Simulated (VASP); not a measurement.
Write the native input for VASP 6.6.1 that does the following.

```yaml
Task: relaxation of cell and atoms
Functional: PBE
Potentials_or_basis: VASP PAW PBE potentials, release 64 (In_d, Sb, As)
Cutoff: 600 eV
k_mesh: 4 × 4 × 4
Occupations: gaussian, width 0.2 eV
Spin: no spin polarisation
Dipole_correction: no
Further_INCAR_settings: ALGO = Normal; EDIFF = 1e-06; IBRION = 2; EDIFFG = -0.08; NSW = 36; ISIF = 3
```

The structure of In3Sb2As lies in POSCAR:

```
In3Sb2As
1.0
   -3.2786699800      3.2786699800      4.5150117900
    3.2786699800     -3.2786699800      4.5150117900
    3.2786699800      3.2786699800     -4.5150117900
In Sb As
3 2 1
Direct
    0.5000000000      0.0000000000      0.5000000000
    0.0000000000      0.5000000000      0.5000000000
    0.5000000000      0.5000000000      0.0000000000
    0.7500000000      0.2500000000      0.5000000000
    0.2500000000      0.7500000000      0.5000000000
    0.0000000000      0.0000000000      0.0000000000
```

The cell was generated, and may not be a known phase.

These files were run (other wordings do the same):

INCAR

```
SYSTEM = In3Sb2As
ALGO = Normal
EDIFF = 1E-6
EDIFFG = -0.08
ENCUT = 600
GGA = PE
IBRION = 2
ISIF = 3
ISMEAR = 0
LASPH = .True.
LCHARG = .False.
LREAL = .False.
LWAVE = .False.
NELM = 60
NSW = 36
PREC = Accurate
SIGMA = 0.2
```

KPOINTS

```
k-points
0
Gamma
  4 4 4
  0 0 0
```

Potentials or basis: VASP PAW PBE potentials, release 64 (In_d, Sb, As).

Run with:

```console
$ cat potpaw_PBE.64/In_d/POTCAR potpaw_PBE.64/Sb/POTCAR potpaw_PBE.64/As/POTCAR > POTCAR
$ mpirun -np 1 vasp_std > vasp.out
```

It gave:

The relaxed volume is 31.49 Å³/atom and the relaxed cell is a = 7.136 Å, b = 7.136 Å, c = 7.136 Å, α = 133.33°, β = 133.33°, γ = 68.14°. The space group after relaxing (to 0.1 Å) is I4/mmm (No. 139) and the energy gained by relaxing is 1197.2 meV/atom. The ionic steps are 10, the pressure after relaxing is 0.1 GPa and the band gap on the k mesh is zero (bands 27 and 28 overlap by 1.66 eV).

Caveat: spin-orbit coupling is left out, which moves the levels of the heavy elements.

It took 14 min on 1 thread of Intel(R) Xeon(R) Platinum 8488C (Sapphire Rapids), with other jobs on the host, peak memory 0.51 GiB.
